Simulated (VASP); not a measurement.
# AlCl5 (P6/mmm) in VASP: single point with PBE

Aim: the single point of AlCl5 with PBE.

All numbers are computed with VASP 6.6.1; they aren't measurements. Logs are shortened: lines on timing, memory, paths and dates and some standing lists are left out, and cuts for length are marked.

### Step 1. The cell of the first run

The structure is hexagonal, space group P6/mmm (No. 191). Conventional cell: a = 6.659 Å, b = 6.659 Å, c = 4.216 Å, α = 90.00°, β = 90.00°, γ = 120.00°. Within 5.0 Å of Al (site symmetry 6/mmm) lie 18 Cl at 3.84 to 3.94 Å and 2 Al at 4.22 Å. Cl (site symmetry mmm) has 8 Cl at 2.85 to 3.33 Å and 4 Al at 3.94 Å within 4.0 Å. Cl (site symmetry -6m2) has 9 Cl at 2.85 to 3.84 Å and 3 Al at 3.84 Å within 3.9 Å.

### Step 2. Single point, PBE

Input file INCAR:

```
  PREC = Accurate
  ENCUT = 500
  EDIFF = 1E-6
  ISMEAR = 0
  SIGMA = 0.1
  LREAL = False
  LASPH = True
  NELM = 120
  ALGO = Normal
  ISIF = 2
  LWAVE = False
  LCHARG = False
  GGA = PE
  NBANDS = 28
  ISYM = 0
  GGA_COMPAT = False
```

Input file KPOINTS:

```
regular mesh
0
Gamma
  6 6 8
```

Input file POSCAR:

```
AlCl5
1.0
    6.6587159202      0.0000000000      0.0000000000
   -3.3293579601      5.7666171435      0.0000000000
    0.0000000000      0.0000000000      4.2158782975
Al Cl
1 5
Direct
    0.0000000000      0.0000000000      0.0000000000
    0.0000000000      0.5000000000      0.5000000000
    0.3333333333      0.6666666667      0.0000000000
    0.6666666667      0.3333333333      0.0000000000
    0.5000000000      0.0000000000      0.5000000000
    0.5000000000      0.5000000000      0.5000000000
```

Potentials or basis: VASP PAW PBE potentials, release 64 (Al, Cl).

Launch:

```
cat potpaw_PBE.64/Al/POTCAR potpaw_PBE.64/Cl/POTCAR > POTCAR
mpirun -np 1 vasp_std > vasp.out
```

OUTCAR:

```text
PREC = Accurate
   ENCUT = 500
   EDIFF = 1E-6
   ISMEAR = 0
   LREAL = False
   LASPH = True
   NELM = 120
   ISIF = 2
   GGA = PE
   ISYM = 0

 ion  position               nearest neighbor table
   1  0.000  0.000  0.000-
   2  0.000  0.500  0.500-
   3  0.333  0.667  0.000-
   4  0.667  0.333  0.000-
   5  0.500  0.000  0.500-
   6  0.500  0.500  0.500-

IMPORTANT INFORMATION: All symmetrisations will be switched off!
NOSYMM: (Re-)initialisation of all symmetry stuff for point group C_1.

----------------------------------------------------------------------------------------

                                     Primitive cell

  volume of cell :     161.8824

  direct lattice vectors                    reciprocal lattice vectors
     6.658715920  0.000000000  0.000000000     0.150179105  0.086705947  0.000000000
    -3.329357960  5.766617144  0.000000000     0.000000000  0.173411894  0.000000000
     0.000000000  0.000000000  4.215878297     0.000000000  0.000000000  0.237198498

  length of vectors
     6.658715920  6.658715920  4.215878297     0.173411894  0.173411894  0.237198498

  position of ions in fractional coordinates (direct lattice)
     0.000000000  0.000000000  0.000000000
     1.000000000  0.500000000  0.500000000
     0.333333333  0.666666667  0.000000000
     0.666666667  0.333333333  0.000000000
     0.500000000  0.000000000  0.500000000
     0.500000000  0.500000000  0.500000000

  ion indices of the primitive-cell ions
   primitive index   ion index
                 1           1
                 2           2
                 3           3
                 4           4
                 5           5
                 6           6

----------------------------------------------------------------------------------------

 KPOINTS: regular mesh

Automatic generation of k-mesh.
 Grid dimensions read from file:
 generate k-points for:    6    6    8

 Generating k-lattice:

  Cartesian coordinates                     Fractional coordinates (reciprocal lattice)
     0.025029851  0.014450991  0.000000000     0.166666667 -0.000000000  0.000000000
     0.000000000  0.028901982  0.000000000     0.000000000  0.166666667  0.000000000
     0.000000000  0.000000000  0.029649812     0.000000000  0.000000000  0.125000000

  Length of vectors
     0.028901982  0.028901982  0.029649812

  Shift w.r.t. Gamma in fractional coordinates (k-lattice)
     0.000000000  0.000000000  0.000000000

 Subroutine IBZKPT returns following result:
 ===========================================

 Found    148 irreducible k-points:

 Following reciprocal coordinates:
            Coordinates               Weight
  0.000000  0.000000  0.000000      1.000000
  0.166667  0.000000  0.000000      2.000000
  0.000000  0.166667  0.000000      2.000000
 -0.166667  0.166667  0.000000      2.000000
  0.333333  0.000000  0.000000      2.000000
  0.000000  0.333333  0.000000      2.000000
[... 16 lines left out ...]
  0.000000  0.166667  0.125000      2.000000
 -0.166667  0.166667  0.125000      2.000000
 [... further k-points ...]
   k-points           NKPTS =    148   k-points in BZ     NKDIM =    148   number of bands    NBANDS=     28
   number of dos      NEDOS =    301   number of ions     NIONS =      6
   total plane-waves  NPLWV =  80000
   dimension x,y,z NGX =    50 NGY =   50 NGZ =   32
   dimension x,y,z NGXF=   100 NGYF=  100 NGZF=   64
   ions per type =               1   5
   NGX,Y,Z   is equivalent  to a cutoff of  12.48, 12.48, 12.62 a.u.
   NGXF,Y,Z  is equivalent  to a cutoff of  24.97, 24.97, 25.24 a.u.
 SYSTEM =  unknown system
   PREC   = accura    normal or accurate (medium, high low for compatibility)
   ISTART =      0    job   : 0-new  1-cont  2-samecut
   ICHARG =      2    charge: 1-file 2-atom 10-const
   ISPIN  =      1    spin polarized calculation?
   LNONCOLLINEAR =      F non collinear calculations
   LSORBIT =      F    spin-orbit coupling
   LASPH  =      T    aspherical Exc in radial PAW
   ENCUT  =  500.0 eV  36.75 Ry    6.06 a.u.  12.14 12.14  7.69*2*pi/ulx,y,z
   NELM   =    120;   NELMIN=  2; NELMDL= -5     # of ELM steps
   EDIFF  = 0.1E-05   stopping-criterion for ELM
   LREAL  =      F    real-space projection
   EDIFFG = 0.1E-04   stopping-criterion for IOM
   NSW    =      0    number of steps for IOM
   IBRION =     -1    ionic relax: 0-MD 1-quasi-New 2-CG
   NFREE  =      0    steps in history (QN), initial steepest desc. (CG)
   ISIF   =      2    stress and relaxation
   ISYM   =      0    0-nonsym 1-usesym 2-fastsym
   POTIM  = 0.5000    time-step for ionic-motion
   TEBEG  =    0.0;   TEEND  =   0.0 temperature during run
   PSTRESS=    0.0 pullay stress
   NELECT =      38.0000    total number of electrons
   NUPDOWN=      -1.0000    fix difference up-down
   EMIN   =  10.00;   EMAX   =-10.00  energy-range for DOS
   EFERMI =   0.00;   METHOD = LEGACY
   ISMEAR =     0;   SIGMA  =   0.10  broadening in eV -4-tet -1-fermi 0-gaus
   EFERMI_NEDOS =   21; number of points for ismear=-14 and -15
   IALGO  =     38    algorithm
   IMIX   =      4    mixing-type and parameters
     AMIX     =   0.40;   BMIX     =  1.00
     AMIX_MAG =   1.60;   BMIX_MAG =  1.00
  volume/ion in A,a.u.               =      26.98       182.07
  Fermi-wavevector in a.u.,A,eV,Ry     =   1.009879  1.908395 13.875986  1.019856
  Thomas-Fermi vector in A             =   2.142835
   LORBIT       =      0    0 simple, 1 ext, 2 COOP (PROOUT), +10 PAW based schemes
   GGA     = PE    functional components
   LHFCALC =     F    Hartree Fock is set to
   AEXX    =    0.0000 exact exchange contribution
   IVDW    =     0    specifies the selected vdW correction
   LEPSILON=     F    determine dielectric tensor
   LRPA    =     F    only Hartree local field effects (RPA)
 non-spin polarized calculation
 Gauss-broadening in eV      SIGMA  =   0.10
  energy-cutoff  :      500.00
  volume of cell :      161.88
 maximum number of plane-waves:      4131
 NGX is ok and might be reduce to    50
   NGX = 25   NGY = 25   NGZ = 15

 number of electron      37.9999992 magnetization

 Free energy of the ion-electron system (eV)
  ---------------------------------------------------
  ext. energy  EPLUGINS =         0.00000000
  ---------------------------------------------------
  free energy    TOTEN  =        -9.72396671 eV

  energy without entropy =       -9.69278026  energy(sigma->0) =       -9.70837348

 E-fermi :   1.2825     XC(G=0):  -8.2671

 val. band max:        1.2684784237   @ k =  -0.3333  -0.3333   0.1250
 cond. band min:       1.3069859462   @ k =   0.0000   0.3333   0.3750
 fundamental gap:      0.0385075225
 Fermi energy:         1.2825180469

 k-point     1 :       0.0000    0.0000    0.0000
  band No.  band energies     occupation
      1     -14.3059      2.00000
      2     -13.1885      2.00000
      3     -12.5060      2.00000
      4     -12.5059      2.00000
      5     -11.6984      2.00000
      6      -3.0578      2.00000
[... 20 lines left out ...]
     27       9.6558      0.00000
     28       9.6559      0.00000

 k-point     2 :       0.1667    0.0000    0.0000
  band No.  band energies     occupation
      1     -14.2632      2.00000
      2     -13.3239      2.00000
      3     -12.5069      2.00000
      4     -12.3879      2.00000
      5     -11.7216      2.00000
      6      -3.0006      2.00000
[... 20 lines left out ...]
     27       9.7429      0.00000
     28       9.8178      0.00000

 k-point     3 :       0.0000    0.1667    0.0000
  band No.  band energies     occupation
      1     -14.2632      2.00000
      2     -13.3240      2.00000
      3     -12.5069      2.00000
      4     -12.3880      2.00000
      5     -11.7216      2.00000
      6      -3.0006      2.00000
[... 20 lines left out ...]
     27       9.7429      0.00000
     28       9.8178      0.00000

 k-point     4 :      -0.1667    0.1667    0.0000
  band No.  band energies     occupation
      1     -14.2632      2.00000
      2     -13.3239      2.00000
      3     -12.5069      2.00000
      4     -12.3880      2.00000
      5     -11.7216      2.00000
      6      -3.0006      2.00000
[... 20 lines left out ...]
     27       9.7429      0.00000
     28       9.8178      0.00000

 k-point     5 :       0.3333    0.0000    0.0000
  band No.  band energies     occupation
      1     -14.1470      2.00000
      2     -13.5701      2.00000
      3     -12.5089      2.00000
      4     -12.1878      2.00000
      5     -11.7879      2.00000
      6      -2.9815      2.00000
[... 20 lines left out ...]
     27       9.8891      0.00000
     28      10.1568      0.00000

 k-point     6 :       0.0000    0.3333    0.0000
  band No.  band energies     occupation
      1     -14.1470      2.00000
      2     -13.5701      2.00000
      3     -12.5088      2.00000
      4     -12.1878      2.00000
      5     -11.7879      2.00000
      6      -2.9815      2.00000
[... 463 lines left out ...]
      5     -11.8338      2.00000
      6      -2.9039      2.00000
[... 20 lines left out ...]
     27       9.7443      0.00000
     28       9.7443      0.00000

 k-point    22 :       0.1667    0.0000    0.1250
  band No.  band energies     occupation
      1     -14.1891      2.00000
      2     -13.2943      2.00000
      3     -12.4937      2.00000
      4     -12.3937      2.00000
      5     -11.8508      2.00000
      6      -2.9615      2.00000
[... 20 lines left out ...]
     27       9.6786      0.00000
     28       9.7495      0.00000

 k-point    23 :       0.0000    0.1667    0.1250
  band No.  band energies     occupation
      1     -14.1891      2.00000
      2     -13.2943      2.00000
      3     -12.4937      2.00000
      4     -12.3937      2.00000
      5     -11.8508      2.00000
      6      -2.9615      2.00000
[... 20 lines left out ...]
     27       9.6786      0.00000
     28       9.7495      0.00000

 k-point    24 :      -0.1667    0.1667    0.1250
  band No.  band energies     occupation
      1     -14.1891      2.00000
      2     -13.2943      2.00000
      3     -12.4937      2.00000
      4     -12.3937      2.00000
      5     -11.8508      2.00000
      6      -2.9615      2.00000
[... 20 lines left out ...]
     27       9.6786      0.00000
     28       9.7495      0.00000

 [... further k-points ...]

------------------------ aborting loop because EDIFF is reached ----------------------------------------

  FORCE on cell =-STRESS in cart. coord.  units (eV):
  Direction    XX          YY          ZZ          XY          YZ          ZX
  --------------------------------------------------------------------------------------
  -------------------------------------------------------------------------------------
  Total       -0.0789232     -0.0797493     -0.0924570      0.0002505     -0.0000000     -0.0000002
  in kB       -0.7811157     -0.7892920     -0.9150621      0.0024797     -0.0000003     -0.0000016
  external PRESSURE =      -0.8284899 kB  Pullay stress =       0.0000000 kB

 VOLUME and BASIS-vectors are now :
 -----------------------------------------------------------------------------
  energy-cutoff  :      500.00
  volume of cell :      161.88
      direct lattice vectors                 reciprocal lattice vectors
     6.658715920  0.000000000  0.000000000     0.150179105  0.086705947  0.000000000
    -3.329357960  5.766617144  0.000000000     0.000000000  0.173411894  0.000000000
     0.000000000  0.000000000  4.215878297     0.000000000  0.000000000  0.237198498

 POSITION                                       TOTAL-FORCE (eV/Angst)
 -----------------------------------------------------------------------------------
      0.00000      0.00000      0.00000        -0.000002     -0.000004      0.000000
     -1.66468      2.88331      2.10794        -0.000052     -0.000030     -0.000000
     -0.00000      3.84441      0.00000        -0.000041     -0.000107     -0.000001
      3.32936      1.92221      0.00000         0.000048      0.000104      0.000001
      3.32936      0.00000      2.10794         0.000001      0.000064      0.000000
      1.66468      2.88331      2.10794         0.000046     -0.000028     -0.000000
 -----------------------------------------------------------------------------------
    total drift:                                0.000012      0.000024     -0.000000

  FREE ENERGIE OF THE ION-ELECTRON SYSTEM (eV)
  ---------------------------------------------------
  free  energy   TOTEN  =        -9.7239667069 eV

  energy  without entropy=       -9.6927802606  energy(sigma->0) =       -9.70837348
```

It took 12 min on 1 thread of Intel Xeon Platinum 8259CL at 2.50GHz (Skylake/Cascade Lake), shared host; peak memory 0.57 GiB.

What came out:

```yaml
Free_energy: -9.7240 eV
Pressure: -0.1 GPa
Band_gap_on_the_k_mesh: zero (bands 19 and 20 overlap by 0.78 eV)
```
